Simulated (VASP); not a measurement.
Crystal: BiB2Sb.

```
Sb Bi B
1.0
     1.89665    1.09503    6.20180
    -1.89665    1.09503    6.20180
     0.00000   -2.19007    6.20180
Sb Bi B
1 1 2
Direct
  0.00034 0.00034 0.00034
  0.49971 0.49971 0.49971
  0.62811 0.62811 0.62811
  0.12185 0.12185 0.12185
```

Base run:

* Program: VASP 6.6.1
* Functional: r2SCAN
* Potentials or basis: VASP PAW PBE potentials, release 64 (Sb, Bi_d, B)
* Cutoff: 550 eV
* k mesh: 6 × 6 × 6
* Occupations: gaussian, width 0.01 eV
* Spin: no spin polarisation

Its results: band gap on the k mesh 0.70 eV (least direct gap 1.01 eV); pressure 0.2 GPa; largest force 0.052 eV/Å.

Problem. The run is repeated on the same cell with these changes: functional from r2SCAN to PBE; cutoff from 550 eV to 500 eV; k mesh from 6 × 6 × 6 to 8 × 8 × 8. What comes out?

Solution. Band gap on the k mesh 0.58 eV (least direct gap 0.87 eV); pressure 1.5 GPa; largest force 0.043 eV/Å.

Several settings changed at once.

Caveats: spin-orbit coupling is left out, which moves the levels of the heavy elements; the PAW data sets were made with another functional, which shifts forces and pressure a little (at least some runs).

A k mesh can miss the band edges.

Wall time of the runs with 4 atoms in the input: PBE single point, 5.2 min; r2SCAN single point, 8.2 min. They ran on one MPI rank of Intel Xeon (Emerald Rapids). Launch command: `mpirun -np 1 vasp_std > vasp.out`. The times give a sense of scale, and aren't a controlled comparison. The hosts were shared, so the times are rough.
